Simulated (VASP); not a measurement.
Set up this calculation in VASP 6.6.1, as the native input.

| Item | Value |
| --- | --- |
| Task | single point |
| Functional | PBEsol |
| Potentials or basis | VASP PAW PBE potentials, release 64 (Co) |
| Cutoff | 600 eV |
| k mesh | 13 × 13 × 13 |
| Occupations | fermi-dirac, width 0.1 eV |
| Spin | no spin polarisation |
| Dipole correction | no |
| Further INCAR settings | ALGO = Normal; EDIFF = 1e-06; NBANDS = 16 |

The structure of Co lies in POSCAR:

```
Co
1.0
    0.0000000000      2.3916539825      2.3916539825
    2.3916539825      0.0000000000      2.3916539825
    2.3916539825      2.3916539825      0.0000000000
Co
2
Direct
    0.1250000000      0.1250000000      0.1250000000
    0.8750000000      0.8750000000      0.8750000000
```

This isn't the form of Co at room conditions, which is hcp.

These files were run (other wordings do the same):

INCAR

```
PREC     = Accurate       # precision mode
ENCUT    = 600            # plane-wave cutoff, eV
EDIFF    = 1E-6           # SCF threshold, eV
ISMEAR   = -1             # smearing method
SIGMA    = 0.1            # smearing width, eV
LREAL    = False          # projectors in reciprocal space
LASPH    = True           # aspherical terms in the spheres
NELM     = 120            # most SCF steps
ALGO     = Normal         # electronic algorithm
ISIF     = 2              # what is computed and relaxed
LWAVE    = False          # write WAVECAR
LCHARG   = False          # write CHGCAR
GGA      = PS             # functional
NBANDS   = 16             # bands
GGA_COMPAT= False
```

KPOINTS

```
Automatic mesh
0
Gamma
  13 13 13
```

Potentials or basis: VASP PAW PBE potentials, release 64 (Co).

The run is started by

```sh
$ cat potpaw_PBE.64/Co/POTCAR > POTCAR
$ mpirun -np 1 vasp_std > vasp.out
```

Results of the run:

The pressure is 4.7 GPa and the band gap on the k mesh is zero (bands 9 and 10 overlap by 0.94 eV).

Caveat: the cell stands under pressure; the PAW data sets were made with another functional, which shifts forces and pressure a little; the run has no spin polarisation.

Wall time 22 s on 1 thread of AMD EPYC 9R45 96-Core Processor (Zen 5) (shared host), peak memory 0.15 GiB.
